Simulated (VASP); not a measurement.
Write the native input for VASP 6.6.1 that does the following.

| Property | Result |
| --- | --- |
| Task | single point |
| Functional | HSE06 |
| Potentials or basis | VASP PAW PBE potentials, release 64 (Al, Si, C, N) |
| Cutoff | 520 eV |
| k mesh | 1 × 1 × 1 |
| Occupations | fermi-dirac, width 0.05 eV |
| Spin | no spin polarisation |
| Dipole correction | no |
| Grid for exact exchange (PRECFOCK) | Fast |
| Further INCAR settings | LREAL = Auto; ALGO = Normal; EDIFF = 1e-07; NBANDS = 246 |
| Share of exact exchange | 0.25 |
| Screening parameter | 0.2079 1/Å |

Al3SiCN3:

```
CELL_PARAMETERS angstrom
9.36706 0.00000 0.00000
0.00000 10.79755 0.00000
0.00000 0.00000 9.97635
ATOMIC_POSITIONS crystal
Al 0.16432 0.08130 0.24908
Al 0.99920 0.33579 0.25051
Al 0.00119 0.33178 0.74850
Al 0.49679 0.08655 0.75187
Al 0.33187 0.33618 0.25317
Al 0.32976 0.33440 0.74299
Al 0.17233 0.58478 0.24771
Al 0.99993 0.83568 0.24878
Al 0.99926 0.83183 0.75073
Al 0.83352 0.08053 0.26199
Al 0.83662 0.08074 0.72660
Al 0.66769 0.33333 0.25518
Al 0.66744 0.33761 0.74039
Al 0.33633 0.83406 0.25022
Al 0.82868 0.58368 0.24883
Al 0.83589 0.57802 0.75163
Al 0.66297 0.83204 0.24865
Al 0.66634 0.83327 0.74314
Al 0.00746 0.17053 0.48602
Al 0.99922 0.16507 0.00473
Al 0.33187 0.16319 0.49649
Al 0.16967 0.42122 0.49695
Al 0.16029 0.41190 0.00305
Al 0.99963 0.66779 0.49786
Al 0.66663 0.16732 0.50141
Al 0.67197 0.16632 0.99703
Al 0.49583 0.41602 0.49745
Al 0.33215 0.66641 0.99662
Al 0.16354 0.91681 0.49813
Al 0.16840 0.91586 0.00338
Al 0.83294 0.41753 0.49734
Al 0.83642 0.41692 0.00362
Al 0.66467 0.66360 0.50168
Al 0.66655 0.66907 0.99122
Al 0.49941 0.92128 0.99537
Al 0.83169 0.91311 0.49793
Si 0.17151 0.08644 0.75302
Si 0.50225 0.08288 0.24676
Si 0.16215 0.58478 0.74953
Si 0.49727 0.58520 0.24711
Si 0.50335 0.57827 0.74857
Si 0.33405 0.83882 0.74814
Si 0.33712 0.16490 0.00096
Si 0.99684 0.66790 0.00222
Si 0.50116 0.41450 0.99876
Si 0.33520 0.66746 0.48879
Si 0.50209 0.91243 0.49843
Si 0.82843 0.91839 0.00153
C 0.99879 0.16731 0.19740
C 0.34255 0.66704 0.18538
C 0.65981 0.65797 0.70286
C 0.48793 0.91759 0.68462
C 0.83046 0.91230 0.17930
C 0.18093 0.08403 0.93537
C 0.99716 0.33213 0.93701
C 0.32947 0.32906 0.44350
C 0.83545 0.08262 0.45869
C 0.66397 0.33495 0.44512
C 0.49002 0.58633 0.43205
C 0.65620 0.83287 0.44200
N 0.02031 0.16146 0.68756
N 0.34654 0.16340 0.18170
N 0.32546 0.16489 0.69203
N 0.16927 0.42158 0.18929
N 0.16923 0.43269 0.69521
N 0.00231 0.66404 0.17833
N 0.01126 0.66327 0.69252
N 0.65277 0.16381 0.18876
N 0.66057 0.16895 0.69877
N 0.50028 0.42499 0.17549
N 0.49269 0.42461 0.69820
N 0.32627 0.66746 0.69093
N 0.17205 0.91240 0.19081
N 0.17180 0.91777 0.69647
N 0.82922 0.42056 0.19073
N 0.83776 0.41597 0.69003
N 0.65552 0.65912 0.18263
N 0.49456 0.92876 0.18597
N 0.83859 0.90865 0.69289
N 0.17411 0.07615 0.43927
N 0.00410 0.34420 0.44451
N 0.49275 0.06951 0.42753
N 0.49510 0.09146 0.94311
N 0.34483 0.32975 0.94571
N 0.17294 0.59487 0.44363
N 0.15678 0.59305 0.92966
N 0.00462 0.82935 0.44066
N 0.99427 0.82613 0.94324
N 0.83143 0.07020 0.93025
N 0.65718 0.34103 0.94153
N 0.49283 0.57087 0.93053
N 0.33469 0.83010 0.44797
N 0.33556 0.82940 0.92544
N 0.83825 0.58722 0.43796
N 0.84339 0.59158 0.94547
N 0.66970 0.84002 0.93995
```

The input as run:

POSCAR

```
Al3SiCN3
1.0
    9.3670610000      0.0000000000      0.0000000000
    0.0000000000     10.7975490000      0.0000000000
    0.0000000000      0.0000000000      9.9763480000
Al Si C N
36 12 12 36
Direct
    0.1643200000      0.0813010000      0.2490760000
    0.9991950000      0.3357940000      0.2505150000
    0.0011910000      0.3317770000      0.7485040000
    0.4967880000      0.0865500000      0.7518650000
    0.3318740000      0.3361780000      0.2531740000
    0.3297650000      0.3344030000      0.7429950000
    0.1723330000      0.5847790000      0.2477130000
    0.9999310000      0.8356760000      0.2487840000
    0.9992580000      0.8318290000      0.7507260000
    0.8335180000      0.0805320000      0.2619880000
    0.8366180000      0.0807400000      0.7265980000
    0.6676910000      0.3333340000      0.2551760000
    0.6674400000      0.3376060000      0.7403870000
    0.3363350000      0.8340630000      0.2502220000
    0.8286780000      0.5836840000      0.2488340000
    0.8358930000      0.5780160000      0.7516260000
    0.6629650000      0.8320390000      0.2486480000
    0.6663390000      0.8332670000      0.7431450000
    0.0074620000      0.1705340000      0.4860190000
    0.9992170000      0.1650710000      0.0047320000
    0.3318670000      0.1631910000      0.4964930000
    0.1696660000      0.4212170000      0.4969470000
    0.1602870000      0.4119010000      0.0030460000
    0.9996310000      0.6677860000      0.4978640000
    0.6666300000      0.1673160000      0.5014080000
    0.6719670000      0.1663170000      0.9970290000
    0.4958300000      0.4160190000      0.4974530000
    0.3321510000      0.6664080000      0.9966240000
    0.1635410000      0.9168060000      0.4981290000
    0.1683960000      0.9158560000      0.0033760000
    0.8329400000      0.4175340000      0.4973440000
    0.8364250000      0.4169160000      0.0036190000
    0.6646670000      0.6636020000      0.5016770000
    0.6665480000      0.6690650000      0.9912190000
    0.4994070000      0.9212820000      0.9953680000
    0.8316950000      0.9131050000      0.4979320000
    0.1715090000      0.0864390000      0.7530160000
    0.5022480000      0.0828810000      0.2467550000
    0.1621460000      0.5847780000      0.7495350000
    0.4972670000      0.5852040000      0.2471110000
    0.5033530000      0.5782660000      0.7485750000
    0.3340480000      0.8388180000      0.7481440000
    0.3371210000      0.1649010000      0.0009640000
    0.9968380000      0.6678970000      0.0022190000
    0.5011590000      0.4145010000      0.9987610000
    0.3351960000      0.6674630000      0.4887910000
    0.5020950000      0.9124300000      0.4984300000
    0.8284270000      0.9183930000      0.0015290000
    0.9987950000      0.1673080000      0.1974000000
    0.3425520000      0.6670410000      0.1853790000
    0.6598120000      0.6579690000      0.7028550000
    0.4879300000      0.9175870000      0.6846240000
    0.8304620000      0.9122980000      0.1793050000
    0.1809340000      0.0840350000      0.9353750000
    0.9971560000      0.3321340000      0.9370140000
    0.3294740000      0.3290600000      0.4435050000
    0.8354480000      0.0826170000      0.4586910000
    0.6639650000      0.3349500000      0.4451200000
    0.4900170000      0.5863320000      0.4320540000
    0.6562020000      0.8328720000      0.4419980000
    0.0203060000      0.1614590000      0.6875570000
    0.3465430000      0.1634010000      0.1817020000
    0.3254610000      0.1648930000      0.6920330000
    0.1692660000      0.4215760000      0.1892890000
    0.1692340000      0.4326910000      0.6952090000
    0.0023090000      0.6640450000      0.1783340000
    0.0112570000      0.6632750000      0.6925160000
    0.6527750000      0.1638060000      0.1887620000
    0.6605690000      0.1689540000      0.6987670000
    0.5002820000      0.4249870000      0.1754850000
    0.4926950000      0.4246070000      0.6982030000
    0.3262720000      0.6674550000      0.6909260000
    0.1720510000      0.9123960000      0.1908080000
    0.1717970000      0.9177730000      0.6964670000
    0.8292230000      0.4205600000      0.1907350000
    0.8377590000      0.4159680000      0.6900270000
    0.6555210000      0.6591200000      0.1826310000
    0.4945570000      0.9287620000      0.1859700000
    0.8385930000      0.9086450000      0.6928860000
    0.1741060000      0.0761480000      0.4392740000
    0.0041000000      0.3442030000      0.4445120000
    0.4927470000      0.0695130000      0.4275290000
    0.4950950000      0.0914560000      0.9431120000
    0.3448280000      0.3297470000      0.9457150000
    0.1729430000      0.5948700000      0.4436320000
    0.1567820000      0.5930530000      0.9296600000
    0.0046250000      0.8293520000      0.4406580000
    0.9942690000      0.8261290000      0.9432360000
    0.8314280000      0.0701990000      0.9302510000
    0.6571820000      0.3410350000      0.9415330000
    0.4928300000      0.5708730000      0.9305300000
    0.3346900000      0.8301050000      0.4479740000
    0.3355610000      0.8294030000      0.9254440000
    0.8382480000      0.5872240000      0.4379570000
    0.8433900000      0.5915760000      0.9454710000
    0.6696980000      0.8400190000      0.9399520000
```

INCAR.step1

```
PREC     = Accurate       # precision mode
ENCUT    = 520            # plane-wave cutoff, eV
EDIFF    = 1E-5           # SCF threshold, eV
ISMEAR   = -1             # smearing method
SIGMA    = 0.05           # smearing width, eV
LREAL    = Auto         
LASPH    = True           # aspherical terms in the spheres
NELM     = 60             # most SCF steps
ALGO     = Normal         # electronic algorithm
ISIF     = 2              # what is computed and relaxed
LWAVE    = True           # write WAVECAR
LCHARG   = False          # write CHGCAR
NBANDS   = 246            # bands
GGA      = PE             # functional
LUSENCCL = False
```

INCAR.step2

```
PREC     = Accurate       # precision mode
ENCUT    = 520            # plane-wave cutoff, eV
EDIFF    = 1E-7           # SCF threshold, eV
ISMEAR   = -1             # smearing method
SIGMA    = 0.05           # smearing width, eV
LREAL    = Auto         
LASPH    = True           # aspherical terms in the spheres
NELM     = 60             # most SCF steps
ALGO     = Normal         # electronic algorithm
ISIF     = 2              # what is computed and relaxed
LWAVE    = False          # write WAVECAR
LCHARG   = False          # write CHGCAR
GGA      = PE             # functional
LHFCALC  = True           # exact exchange
HFSCREEN = 0.2079         # screening, 1/A
PRECFOCK = Fast         
NBANDS   = 246            # bands
ISTART   = 1            
LUSENCCL = False
```

KPOINTS

```
Automatic mesh
0
Gamma
  1 1 1
```

Potentials or basis: VASP PAW PBE potentials, release 64 (Al, Si, C, N).

Run with:

```console
$ cat potpaw_PBE.64/Al/POTCAR potpaw_PBE.64/Si/POTCAR potpaw_PBE.64/C/POTCAR potpaw_PBE.64/N/POTCAR > POTCAR
$ cp INCAR.step1 INCAR
$ mpirun -np 1 vasp_gam > vasp.out
$ cp INCAR.step2 INCAR
$ mpirun -np 1 vasp_gam > vasp.out
```

It gave:

```yaml
Pressure: -2.1 GPa
Largest_force: 0.268 eV/Å
Band_gap_on_the_k_mesh: 3.33 eV
```

Caveat: the k points lie up to 0.67 Å⁻¹ apart; the PAW data sets were made with another functional, which shifts forces and pressure a little.

Wall time 12 min on 1 × NVIDIA H100 80GB with 1 thread of Intel(R) Xeon(R) Platinum 8481C CPU @ 2.70GHz (Sapphire Rapids) (shared host), peak memory 1.7 GiB.
